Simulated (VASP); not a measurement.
# Al2Cu (Immm) in VASP: notebook

Al2Cu is run at these levels: PBE; tasks: single point.

All numbers are computed with VASP 6.6.1; they aren't measurements. Logs are shortened: lines on timing, memory, paths and dates and some standing lists are left out, and cuts for length are marked.

### Step 1. The cell of the first run

The structure is orthorhombic, space group Immm (No. 71). The conventional cell has a = 4.089 Å, b = 4.191 Å, c = 5.782 Å, α = 90.00°, β = 90.00°, γ = 90.00°. Al (site symmetry mm2) has 4 Cu at 2.50 to 2.55 Å and 6 Al at 2.89 to 2.93 Å within 3.3 Å. Cu (site symmetry mmm) has 8 Al at 2.50 to 2.55 Å within 3.3 Å.

### Step 2. Single point, PBE (strain +0.0250 x Voigt [0, 1, 0, 0, 0, 0])

File INCAR:

```
ALGO = Fast
EDIFF = 1E-7
ENCUT = 520
GGA = PE
ISIF = 2
ISMEAR = 0
LASPH = True
LCHARG = False
LREAL = False
LWAVE = False
NBANDS = 16
NELM = 60
PREC = Accurate
SIGMA = 0.15
```

File KPOINTS:

```
k-points
0
Gamma
  16 16 16
```

File POSCAR:

```
Al2Cu
1.0
   -2.0446280232      2.0957437238      2.8912313231
    2.0446280232     -2.0957437238      2.8912313231
    2.0446280232      2.0957437238     -2.8912313231
Al Cu
2 1
Direct
    0.7500000000      0.2500000000      0.5000000000
    0.2500000000      0.7500000000      0.5000000000
    0.5000000000      0.5000000000      0.0000000000
```

Potentials or basis: VASP PAW PBE potentials, release 64 (Al, Cu).

Started as:

```sh
> cat potpaw_PBE.64/Al/POTCAR potpaw_PBE.64/Cu/POTCAR > POTCAR
> mpirun -np 1 vasp_std > vasp.out
```

OUTCAR:

```text
EDIFF = 1E-7
   ENCUT = 520
   GGA = PE
   ISIF = 2
   ISMEAR = 0
   LASPH = True
   LREAL = False
   NELM = 60
   PREC = Accurate

 ion  position               nearest neighbor table
   1  0.750  0.250  0.500-   3 2.50   3 2.50   3 2.55   3 2.55   2 2.89   2 2.89   2 2.93   2 2.93
                             2 2.93   2 2.93
   2  0.250  0.750  0.500-   3 2.50   3 2.50   3 2.55   3 2.55   1 2.89   1 2.89   1 2.93   1 2.93
                             1 2.93   1 2.93
   3  0.500  0.500  0.000-   1 2.50   2 2.50   1 2.50   2 2.50   1 2.55   2 2.55   2 2.55   1 2.55

  LATTYP: Found a body centered orthorhombic cell.
 ALAT       =     4.0892560464
 B/A-ratio  =     1.0250000000
 C/A-ratio  =     1.4140622599

  Lattice vectors:

 A1 = (  -2.0446280232,   2.0957437238,   2.8912313231)
 A2 = (   2.0446280232,  -2.0957437238,   2.8912313231)
 A3 = (   2.0446280232,   2.0957437238,  -2.8912313231)

Analysis of symmetry for initial positions (statically):
=====================================================================
 Subroutine PRICEL returns:
 Original cell was already a primitive cell.

 Routine SETGRP: Setting up the symmetry group for a
 body centered orthorhombic supercell.

 Subroutine GETGRP returns: Found  8 space group operations
 (whereof  8 operations were pure point group operations)
 out of a pool of  8 trial point group operations.

The static configuration has the point symmetry D_2h.

Analysis of symmetry for dynamics (positions and initial velocities):
=====================================================================
 Subroutine PRICEL returns:
 Original cell was already a primitive cell.

 Routine SETGRP: Setting up the symmetry group for a
 body centered orthorhombic supercell.

 Subroutine GETGRP returns: Found  8 space group operations
 (whereof  8 operations were pure point group operations)
 out of a pool of  8 trial point group operations.

The dynamic configuration has the point symmetry D_2h.

 Subroutine INISYM returns: Found  8 space group operations
 (whereof  8 operations are pure point group operations),
 and found     1 'primitive' translations

----------------------------------------------------------------------------------------
[... 92 lines left out ...]
   LASPH  =      T    aspherical Exc in radial PAW
   ENCUT  =  520.0 eV  38.22 Ry    6.18 a.u.   7.65  7.65  7.65*2*pi/ulx,y,z
   NELM   =     60;   NELMIN=  2; NELMDL= -5     # of ELM steps
   EDIFF  = 0.1E-06   stopping-criterion for ELM
   LREAL  =      F    real-space projection
   EDIFFG = 0.1E-05   stopping-criterion for IOM
   NSW    =      0    number of steps for IOM
   IBRION =     -1    ionic relax: 0-MD 1-quasi-New 2-CG
   NFREE  =      0    steps in history (QN), initial steepest desc. (CG)
   ISIF   =      2    stress and relaxation
   ISYM   =      2    0-nonsym 1-usesym 2-fastsym
   POTIM  = 0.5000    time-step for ionic-motion
   TEBEG  =    0.0;   TEEND  =   0.0 temperature during run
   PSTRESS=    0.0 pullay stress
   NELECT =      17.0000    total number of electrons
   NUPDOWN=      -1.0000    fix difference up-down
   EMIN   =  10.00;   EMAX   =-10.00  energy-range for DOS
   EFERMI =   0.00;   METHOD = LEGACY
   ISMEAR =     0;   SIGMA  =   0.15  broadening in eV -4-tet -1-fermi 0-gaus
   EFERMI_NEDOS =   21; number of points for ismear=-14 and -15
   IALGO  =     68    algorithm
   IMIX   =      4    mixing-type and parameters
     AMIX     =   0.40;   BMIX     =  1.00
     AMIX_MAG =   1.60;   BMIX_MAG =  1.00
  volume/ion in A,a.u.               =      16.52       111.47
  Fermi-wavevector in a.u.,A,eV,Ry     =   1.146021  2.165666 17.869414  1.313365
  Thomas-Fermi vector in A             =   2.282707
   LORBIT       =      0    0 simple, 1 ext, 2 COOP (PROOUT), +10 PAW based schemes
   GGA     = PE    functional components
   LHFCALC =     F    Hartree Fock is set to
   AEXX    =    0.0000 exact exchange contribution
   IVDW    =     0    specifies the selected vdW correction
   LEPSILON=     F    determine dielectric tensor
   LRPA    =     F    only Hartree local field effects (RPA)
 non-spin polarized calculation
 RMM-DIIS sequential band-by-band and
 Gauss-broadening in eV      SIGMA  =   0.15
  energy-cutoff  :      520.00
  volume of cell :       49.56
 maximum number of plane-waves:      1353
   NGX = 15   NGY = 15   NGZ = 15

 number of electron      16.9999995 magnetization

 Free energy of the ion-electron system (eV)
  ---------------------------------------------------
  ext. energy  EPLUGINS =         0.00000000
  ---------------------------------------------------
  free energy    TOTEN  =       -11.73742706 eV

  energy without entropy =      -11.72807786  energy(sigma->0) =      -11.73275246

 E-fermi :   6.6580     XC(G=0): -10.3047

 val. band max:        6.6446040996   @ k =   0.1875   0.3750   0.0000
 cond. band min:       6.6684790174   @ k =  -0.1250   0.4375   0.1250
 fundamental gap:      0.0238749177
 Fermi energy:         6.6579826794

 k-point     1 :       0.0000    0.0000    0.0000
  band No.  band energies     occupation
      1      -3.3113      2.00000
      2       2.2445      2.00000
      3       2.2552      2.00000
      4       2.2605      2.00000
      5       2.7806      2.00000
      6       2.7995      2.00000
[... 433 lines left out ...]
      3       2.2716      2.00000
      4       2.2835      2.00000
      5       2.7610      2.00000
      6       2.8058      2.00000
[... 8 lines left out ...]
     15      13.0547      0.00000
     16      13.5317      0.00000

 [... further k-points ...]

------------------------ aborting loop because EDIFF is reached ----------------------------------------

  FORCE on cell =-STRESS in cart. coord.  units (eV):
  Direction    XX          YY          ZZ          XY          YZ          ZX
  --------------------------------------------------------------------------------------
  -------------------------------------------------------------------------------------
  Total       -0.1580928     -1.3492375     -0.3913593     -0.0000000      0.0000000      0.0000000
  in kB       -5.1112521    -43.6218093    -12.6529238     -0.0000000      0.0000000      0.0000000
  external PRESSURE =     -20.4619951 kB  Pullay stress =       0.0000000 kB

 VOLUME and BASIS-vectors are now :
 -----------------------------------------------------------------------------
  energy-cutoff  :      520.00
  volume of cell :       49.56
      direct lattice vectors                 reciprocal lattice vectors
    -2.044628023  2.095743724  2.891231323     0.000000000  0.238578789  0.172936699
     2.044628023 -2.095743724  2.891231323     0.244543259  0.000000000  0.172936699
     2.044628023  2.095743724 -2.891231323     0.244543259  0.238578789  0.000000000

 POSITION                                       TOTAL-FORCE (eV/Angst)
 -----------------------------------------------------------------------------------
     -0.00000      2.09574      1.44562         0.000000      0.000000      0.101925
      2.04463      0.00000      1.44562        -0.000000     -0.000000     -0.101925
      0.00000      0.00000      2.89123         0.000000      0.000000     -0.000000
 -----------------------------------------------------------------------------------
    total drift:                               -0.000000      0.000000     -0.000000

  FREE ENERGIE OF THE ION-ELECTRON SYSTEM (eV)
  ---------------------------------------------------
  free  energy   TOTEN  =       -11.7374270615 eV

  energy  without entropy=      -11.7280778648  energy(sigma->0) =      -11.73275246
```

OSZICAR:

```text
N       E                     dE             d eps       ncg     rms          rms(c)
DAV:   1     0.612062742549E+02    0.61206E+02   -0.67760E+03 19888   0.111E+03
DAV:   2    -0.114801975906E+02   -0.72686E+02   -0.64254E+02 21248   0.196E+02
DAV:   3    -0.139463631259E+02   -0.24662E+01   -0.24116E+01 27184   0.415E+01
DAV:   4    -0.140007375226E+02   -0.54374E-01   -0.54353E-01 23536   0.524E+00
DAV:   5    -0.140033984955E+02   -0.26610E-02   -0.26609E-02 30992   0.128E+00    0.149E+01
RMM:   6    -0.164162345823E+02   -0.24128E+01   -0.39120E+01 25003   0.943E+01    0.131E+01
RMM:   7    -0.118476603612E+02    0.45686E+01   -0.11407E+01 22484   0.536E+01    0.173E+00
RMM:   8    -0.117546782148E+02    0.92982E-01   -0.65555E-01 21064   0.126E+01    0.758E-01
RMM:   9    -0.117368841309E+02    0.17794E-01   -0.11185E-01 21812   0.192E+00    0.221E-01
RMM:  10    -0.117387643450E+02   -0.18802E-02   -0.10075E-02 26264   0.865E-01    0.226E-01
RMM:  11    -0.117376420468E+02    0.11223E-02   -0.28528E-03 25519   0.506E-01    0.776E-02
RMM:  12    -0.117376116389E+02    0.30408E-04   -0.94021E-04 27442   0.316E-01    0.111E-01
RMM:  13    -0.117374105524E+02    0.20109E-03   -0.47748E-04 25392   0.289E-01    0.121E-02
RMM:  14    -0.117374334282E+02   -0.22876E-04   -0.15917E-04 28475   0.108E-01    0.247E-02
RMM:  15    -0.117374323382E+02    0.10899E-05   -0.20036E-05 30145   0.316E-02    0.251E-02
RMM:  16    -0.117374266653E+02    0.56730E-05   -0.14283E-05 25969   0.550E-02    0.127E-02
RMM:  17    -0.117374270190E+02   -0.35369E-06   -0.23725E-06 26101   0.105E-02    0.114E-02
RMM:  18    -0.117374270615E+02   -0.42504E-07   -0.36287E-07 19965   0.562E-03
   1 F= -.11737427E+02 E0= -.11732752E+02  d E =-.934920E-02
```

stdout:

```text
POSCAR found type information on POSCAR AlCu
 POSCAR found :  2 types and       3 ions
 scaLAPACK will be used
 LDA part: xc-table for (Slater+PW92), standard interpolation
 POSCAR, INCAR and KPOINTS ok, starting setup
 FFT: planning ... GRIDC
 FFT: planning ... GRID_SOFT
 FFT: planning ... GRID
 WAVECAR not read
 entering main loop
WARNING in EDDRMM: call to ZHEGV failed, returncode =   8  4     15
WARNING in EDDRMM: call to ZHEGV failed, returncode =   6  3     16
```

Run time: 3.9 min. Hardware: 1 thread of Intel Xeon 6975P-C (Granite Rapids), shared host; peak memory 0.56 GiB.

What came out:

| Quantity | Value |
| --- | --- |
| Free energy | -11.7374 eV |
| Pressure | -2.0 GPa |
| Largest force | 0.102 eV/Å |
| Band gap on the k mesh | zero (an odd number of electrons rules out a gap without spin polarisation) |

Forces in eV/Å, atoms in the order of the input:
```
Al   0.000  0.000  0.102
Al   0.000  0.000 -0.102
Cu   0.000  0.000  0.000
```

Caveat: the cell differs from its parent crystal (strain +0.0250 x Voigt [0, 1, 0, 0, 0, 0]).

### Step 3. Single point, PBE (strain +0.0500 x Voigt [0, 1, 0, 0, 0, 0])

File INCAR:

```
SYSTEM = Al2Cu
PREC     = Accurate       ! precision mode
ENCUT    = 520            ! plane-wave cutoff, eV
EDIFF    = 1E-7           ! SCF threshold, eV
ISMEAR   = 0              ! smearing method
SIGMA    = 0.15           ! smearing width, eV
LREAL    = .FALSE.        ! projectors in reciprocal space
LASPH    = .TRUE.         ! aspherical terms in the spheres
NELM     = 100            ! most SCF steps
ALGO     = Fast           ! electronic algorithm
ISIF     = 2              ! what is computed and relaxed
LWAVE    = .FALSE.        ! write WAVECAR
LCHARG   = .TRUE.         ! write CHGCAR
GGA      = PE             ! functional
LELF     = .TRUE.         ! ELF
LVHAR    = .TRUE.       
NBANDS   = 16             ! bands
```

File KPOINTS:

```
regular mesh
0
G
  16 16 16
  0 0 0
```

File POSCAR:

```
Al2Cu
1.0
   -2.0446280232      2.1468594244      2.8912313231
    2.0446280232     -2.1468594244      2.8912313231
    2.0446280232      2.1468594244     -2.8912313231
Al Cu
2 1
Direct
    0.7500000000      0.2500000000      0.5000000000
    0.2500000000      0.7500000000      0.5000000000
    0.5000000000      0.5000000000      0.0000000000
```

Potentials or basis: VASP PAW PBE potentials, release 64 (Al, Cu).

Started as:

```sh
> cat potpaw_PBE.64/Al/POTCAR potpaw_PBE.64/Cu/POTCAR > POTCAR
> mpirun -np 1 vasp_std > vasp.out
```

It took 4.2 min on 1 thread of Intel Xeon 6975P-C (Granite Rapids), shared host; peak memory 0.58 GiB.

The run converged. Its results:

| Property | Result |
| --- | --- |
| Free energy | -11.6906 eV |
| Pressure | -4.0 GPa |
| Largest force | 0.175 eV/Å |
| Band gap on the k mesh | zero (an odd number of electrons rules out a gap without spin polarisation) |

Forces in eV/Å, atoms in the order of the input:
```
Al   0.000  0.000  0.175
Al   0.000  0.000 -0.175
Cu   0.000  0.000  0.000
```

Stress tensor (GPa, compression positive):
```
-1.08  0.00  0.00
 0.00 -8.25  0.00
 0.00  0.00 -2.55
```

Levels at points of the mesh, in eV from the Fermi level:
```
           k point  band 6  band 7  band 8  band 9  band 10  band 11  band 12  band 13
(0.00, 0.00, 0.00)   -3.77    2.49    2.50    2.64     2.76     3.08     3.11     3.83
(0.50, 0.00, 0.00)   -3.73   -3.70    0.73    0.81     2.91     2.95     3.59     4.34
(0.00, 0.50, 0.00)   -3.74   -3.73    0.35    0.60     2.49     2.54     3.45     4.02
(0.50, 0.50, 0.00)   -3.65   -3.56   -1.90   -1.72     0.18     1.63     8.67     9.51
(0.50, 0.50, 0.50)   -3.65   -3.51   -2.26   -1.64    -0.19     1.59     8.86     9.82
```

Caveat: the cell differs from its parent crystal (strain +0.0500 x Voigt [0, 1, 0, 0, 0, 0]); the stress differs along the axes, from -8 to -1 GPa.

The gap in the log of VASP goes by the Fermi energy; the results here count the filled bands.